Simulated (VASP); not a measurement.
# Ti2O (P-3m1) in VASP: further runs, part 2 of 2

VASP 6.6.1. Earlier steps stand in the parts before.

### 3 Single point, r2SCAN

POSCAR reads:

```
Ti2O
1.0
    2.9193980238      0.0000000000      0.0000000000
   -1.4596990119      2.5282728524      0.0000000000
    0.0000000000      0.0000000000      4.7130000000
Ti O
2 1
Direct
    0.6666666667      0.3333333333      0.2787400000
    0.3333333333      0.6666666667      0.7212600000
    0.0000000000      0.0000000000      0.0000000000
```

INCAR.step1 reads:

```
  ALGO = Normal
  EDIFF = 1E-5
  ENCUT = 660
  GGA = PE
  GGA_COMPAT = F
  ISMEAR = -1
  LASPH = T
  LCHARG = F
  LREAL = F
  LWAVE = T
  NBANDS = 22
  NELM = 120
  PREC = Accurate
  SIGMA = 0.3
```

INCAR.step2 reads:

```
  ALGO = Normal
  EDIFF = 1E-6
  ENCUT = 660
  GGA_COMPAT = F
  ISIF = 2
  ISMEAR = -1
  ISTART = 1
  LASPH = T
  LCHARG = F
  LMIXTAU = T
  LREAL = F
  LWAVE = F
  METAGGA = R2SCAN
  NBANDS = 22
  NELM = 120
  PREC = Accurate
  SIGMA = 0.3
```

KPOINTS reads:

```
k-points
0
Gamma
  18 18 10
```

Potentials or basis: VASP PAW PBE potentials, release 64 (Ti_sv, O).

Launch:

```sh
> cat potpaw_PBE.64/Ti_sv/POTCAR potpaw_PBE.64/O/POTCAR > POTCAR
> cp INCAR.step1 INCAR
> mpirun -np 1 vasp_std > vasp.out
> cp INCAR.step2 INCAR
> mpirun -np 1 vasp_std > vasp.out
```

Run time: 28 min. Hardware: 1 thread of AMD EPYC 9755, shared host; peak memory 0.38 GiB.

Results (log left out):

| Property | Result |
| --- | --- |
| Free energy | -37.9314 eV |
| Pressure | 10.9 GPa |
| Largest force | 1.162 eV/Å |
| Band gap on the k mesh | zero (bands 15 and 16 overlap by 0.97 eV) |

Forces on the atoms (eV/Å):
```
Ti   0.000  0.000 -1.162
Ti   0.000  0.000  1.162
O    0.000  0.000  0.000
```

Stress tensor (GPa, compression positive):
```
 7.97  0.00  0.00
 0.00  7.97  0.00
 0.00  0.00 16.85
```

Levels at points of the mesh, in eV from the Fermi level:
```tsv
k point	band 11	band 12	band 13	band 14	band 15	band 16	band 17	band 18	band 19	band 20
(0.00, 0.00, 0.00)	-6.19	-6.19	-4.09	-0.57	0.46	0.51	0.51	1.02	1.02	1.55
(0.50, 0.00, 0.00)	-7.35	-6.72	-2.93	-1.63	-0.69	1.35	1.79	3.15	3.26	3.28
(0.00, 0.00, 0.50)	-6.28	-6.28	-2.16	-1.97	0.17	0.17	1.48	2.06	2.06	2.52
(0.50, 0.00, 0.50)	-7.37	-6.63	-1.75	-1.63	-0.78	-0.39	0.90	3.13	3.23	3.40
```

Caveat: the stress differs along the axes, from 8 to 17 GPa; so wide a smearing shifts energies and pressures; the PAW data sets were made with another functional, which shifts forces and pressure a little.

### 4 Single point, r2SCAN

POSCAR is that of step 3.

INCAR.step1 reads:

```
PREC = Accurate
ENCUT = 660
ISMEAR = 1
SIGMA = 0.1
LREAL = False
LASPH = True
NELM = 120
NBANDS = 22
GGA = PE
ALGO = Normal
EDIFF = 1E-5
LWAVE = True
LCHARG = False
GGA_COMPAT = False
```

INCAR.step2 reads:

```
PREC = Accurate
ENCUT = 660
EDIFF = 1E-6
ISMEAR = 1
SIGMA = 0.1
LREAL = False
LASPH = True
NELM = 120
ALGO = Normal
ISIF = 2
LWAVE = False
LCHARG = False
METAGGA = R2SCAN
LMIXTAU = True
NBANDS = 22
ISTART = 1
GGA_COMPAT = False
```

KPOINTS reads:

```
Automatic mesh
0
Gamma
  18 18 10
```

Potentials or basis: VASP PAW PBE potentials, release 64 (Ti_sv, O).

Launch:

```sh
> cat potpaw_PBE.64/Ti_sv/POTCAR potpaw_PBE.64/O/POTCAR > POTCAR
> cp INCAR.step1 INCAR
> mpirun -np 1 vasp_std > vasp.out
> cp INCAR.step2 INCAR
> mpirun -np 1 vasp_std > vasp.out
```

OUTCAR:

```text
PREC = Accurate
   ENCUT = 660
   EDIFF = 1E-6
   ISMEAR = 1
   LREAL = False
   LASPH = True
   NELM = 120
   ISIF = 2
   METAGGA = R2SCAN
   ISTART = 1

 ion  position               nearest neighbor table
   1  0.667  0.333  0.279-   3 2.14   3 2.14   3 2.14   2 2.68   2 2.68   2 2.68
   2  0.333  0.667  0.721-   3 2.14   3 2.14   3 2.14   1 2.68   1 2.68   1 2.68
   3  0.000  0.000  0.000-   1 2.14   2 2.14   1 2.14   2 2.14   1 2.14   2 2.14

  LATTYP: Found a hexagonal cell.
 ALAT       =     2.9193980238
 C/A-ratio  =     1.6143739091

  Lattice vectors:

 A1 = (   2.9193980238,   0.0000000000,   0.0000000000)
 A2 = (  -1.4596990119,   2.5282728524,   0.0000000000)
 A3 = (   0.0000000000,   0.0000000000,   4.7130000000)

Analysis of symmetry for initial positions (statically):
=====================================================================
 Subroutine PRICEL returns:
 Original cell was already a primitive cell.

 Routine SETGRP: Setting up the symmetry group for a
 hexagonal supercell.

[... 156 lines left out ...]
   NGX = 13   NGY = 13   NGZ = 19

 number of electron      29.9999995 magnetization

 Free energy of the ion-electron system (eV)
  ---------------------------------------------------
  ext. energy  EPLUGINS =         0.00000000
  ---------------------------------------------------
  free energy    TOTEN  =       -37.76954657 eV

  energy without entropy =      -37.76952382  energy(sigma->0) =      -37.76953899

 E-fermi :  10.6329     XC(G=0): -13.3875

 val. band max:       10.6314223862   @ k =   0.0556   0.0000   0.5000
 cond. band min:      10.6486991138   @ k =   0.1667   0.0000   0.1000
 fundamental gap:      0.0172767276
 Fermi energy:        10.6329466078

 k-point     1 :       0.0000    0.0000    0.0000
  band No.  band energies     occupation
      1     -49.0151      2.00000
      2     -48.8263      2.00000
      3     -24.7300      2.00000
      4     -23.9221      2.00000
      5     -23.9221      2.00000
      6     -23.8088      2.00000
[... 589 lines left out ...]
     21      14.0822      0.00000
     22      14.3416      0.00000

 [... further k-points ...]
[... 5 lines left out ...]
  --------------------------------------------------------------------------------------
  -------------------------------------------------------------------------------------
  Total        1.5941340      1.5941340      3.3041754      0.0000000     -0.0000000      0.0000000
  in kB       73.4210703     73.4210703    152.1804921      0.0000000     -0.0000000      0.0000000
  external PRESSURE =      99.6742109 kB  Pullay stress =       0.0000000 kB

 VOLUME and BASIS-vectors are now :
 -----------------------------------------------------------------------------
  energy-cutoff  :      660.00
  volume of cell :       34.79
      direct lattice vectors                 reciprocal lattice vectors
     2.919398024  0.000000000  0.000000000     0.342536369  0.197763465  0.000000000
    -1.459699012  2.528272852  0.000000000     0.000000000  0.395526930  0.000000000
     0.000000000  0.000000000  4.713000000     0.000000000  0.000000000  0.212179079

 POSITION                                       TOTAL-FORCE (eV/Angst)
 -----------------------------------------------------------------------------------
      1.45970      0.84276      1.31370        -0.000000      0.000000     -1.009153
     -0.00000      1.68552      3.39930         0.000000     -0.000000      1.009153
      0.00000      0.00000      0.00000         0.000000      0.000000      0.000000
 -----------------------------------------------------------------------------------
    total drift:                               -0.000000      0.000000      0.000000

  FREE ENERGIE OF THE ION-ELECTRON SYSTEM (eV)
  ---------------------------------------------------
  free  energy   TOTEN  =       -37.7695465739 eV

  energy  without entropy=      -37.7695238243  energy(sigma->0) =      -37.76953899
```

Run time: 28 min. Hardware: 1 thread of AMD EPYC 9755, shared host; peak memory 0.38 GiB.

Results:

```
Free energy            : -37.7695 eV
Pressure               : 10.0 GPa
Largest force          : 1.009 eV/Å
Band gap on the k mesh : zero (bands 15 and 16 overlap by 0.96 eV)
```

Forces on the atoms (eV/Å):
```
Ti   0.000  0.000 -1.009
Ti   0.000  0.000  1.009
O    0.000  0.000  0.000
```

Caveat: the stress differs along the axes, from 7 to 15 GPa; the PAW data sets were made with another functional, which shifts forces and pressure a little.

### 5 Overview

| spin | cutoff (eV) | smearing | gap on the mesh (eV) | pressure (GPa) | largest force (eV/Å) |
| --- | --- | --- | --- | --- | --- |
| collinear | 520 | gaussian 0.1 eV | none | 10.1 | 1.01 |
| off | 660 | fermi-dirac 0.3 eV | none | 10.9 | 1.16 |
| off | 660 | methfessel-paxton 0.1 eV | none | 10.0 | 1.01 |

Alike in all rows: task single point; level r2SCAN; potentials or basis VASP PAW PBE potentials, release 64 (Ti_sv, O); cell as given; k mesh 18 × 18 × 10.

Caveats: the PAW data sets were made with another functional, which shifts forces and pressure a little; the stress differs along the axes, from 8 to 15 GPa (at least some runs); the stress differs along the axes, from 8 to 17 GPa (at least some runs); so wide a smearing shifts energies and pressures (at least some runs); the stress differs along the axes, from 7 to 15 GPa (at least some runs).

Total energies depend on the potentials used, so only differences within one code and one set of settings carry meaning.
